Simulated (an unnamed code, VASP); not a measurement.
**Pt in VASP and in the unnamed code**

```
Pt
1.0
     8.28200    0.00000    0.00000
    -4.14100    7.17242    0.00000
     0.00000    0.00000   14.37640
Pt
53
Cartesian
  0.0000 1.5939 5.9902
  0.0000 1.5939 10.7823
  -1.3803 3.9847 1.1980
  -1.3803 3.9847 5.9902
  -1.3803 3.9847 10.7823
  -2.7607 6.3755 1.1980
  -2.7607 6.3755 5.9902
  -2.7607 6.3755 10.7823
  2.7607 1.5939 1.1980
  2.7607 1.5939 5.9902
  2.7607 1.5939 10.7823
  1.3803 3.9847 1.1980
  1.3803 3.9847 5.9902
  1.3803 3.9847 10.7823
  0.0000 6.3755 1.1980
  0.0000 6.3755 5.9902
  0.0000 6.3755 10.7823
  5.5213 1.5939 1.1980
  5.5213 1.5939 5.9902
  5.5213 1.5939 10.7823
  4.1410 3.9847 1.1980
  4.1410 3.9847 5.9902
  4.1410 3.9847 10.7823
  2.7607 6.3755 1.1980
  2.7607 6.3755 5.9902
  2.7607 6.3755 10.7823
  1.3803 0.7969 3.5941
  1.3803 0.7969 8.3862
  1.3803 0.7969 13.1784
  0.0000 3.1877 3.5941
  0.0000 3.1877 8.3862
  0.0000 3.1877 13.1784
  -1.3803 5.5785 3.5941
  -1.3803 5.5785 8.3862
  -1.3803 5.5785 13.1784
  4.1410 0.7969 3.5941
  4.1410 0.7969 8.3862
  4.1410 0.7969 13.1784
  2.7607 3.1877 3.5941
  2.7607 3.1877 8.3862
  2.7607 3.1877 13.1784
  1.3803 5.5785 3.5941
  1.3803 5.5785 8.3862
  1.3803 5.5785 13.1784
  6.9017 0.7969 3.5941
  6.9017 0.7969 8.3862
  6.9017 0.7969 13.1784
  5.5213 3.1877 3.5941
  5.5213 3.1877 8.3862
  5.5213 3.1877 13.1784
  4.1410 5.5785 3.5941
  4.1410 5.5785 8.3862
  4.1410 5.5785 13.1784
```

Alike in both runs: task single point; functional PBEsol; k mesh 3 × 3 × 2; occupations methfessel-paxton of order 1, width 0.2 eV; no spin polarisation.

```csv
,VASP,unnamed code
version,VASP 6.6.1,unnamed code
potentials or method,"VASP PAW PBE potentials, release 64 (Pt)","scalar-relativistic, plane waves, PAW"
plane-wave cutoff (eV),520,500
valence electrons in the cell,530,954
```

|  | VASP | unnamed code | unnamed code less VASP |
| --- | --- | --- | --- |
| pressure (GPa) | -12.4 | -12.1 | +0.39 |
| traceless stress, the component that is largest in VASP (GPa) | 0.32 | 0.43 | +0.110 |
| rms of the force components (eV/Å) | 0.166 | 0.168 | +0.0025 |

VASP's potentials were made for PBE, not for PBEsol. Atom by atom the forces differ by 0.003 eV/Å (rms over components). With one functional, cell and mesh, what is left measures potentials, basis and numerics. VASP's potentials hold 530 valence electrons a cell and the unnamed code's 954, so a difference there can come from the potentials and not from the codes. The unnamed code's warnings: stress scf threshold loose.

Spin-orbit coupling is off throughout. Noted on VASP's run: too few bands were computed for a metal, which touches its energy and stress.

Cost of the runs:

|  | VASP | unnamed code |
| --- | --- | --- |
| wall time | not given | 56 s |
| run on | 1 MPI rank | 8 threads |
| processor | AMD EPYC 7R13 (Zen 3) | Intel Xeon Platinum 8488C (Sapphire Rapids) |
| GPUs | 1 NVIDIA H100 GPU | none |
| launch command | `mpirun -np 1 vasp_std > vasp.out` | `dft run input.yaml --threads 8 --pin off --max-ram 26624MiB --backend cpu --events-out ev --progress --plain --runs-dir out` |

Each run was timed once on a shared host, so it is rough. A run may also have computed things that aren't shown. The unnamed code was a development build. These times show the scale of the cost.
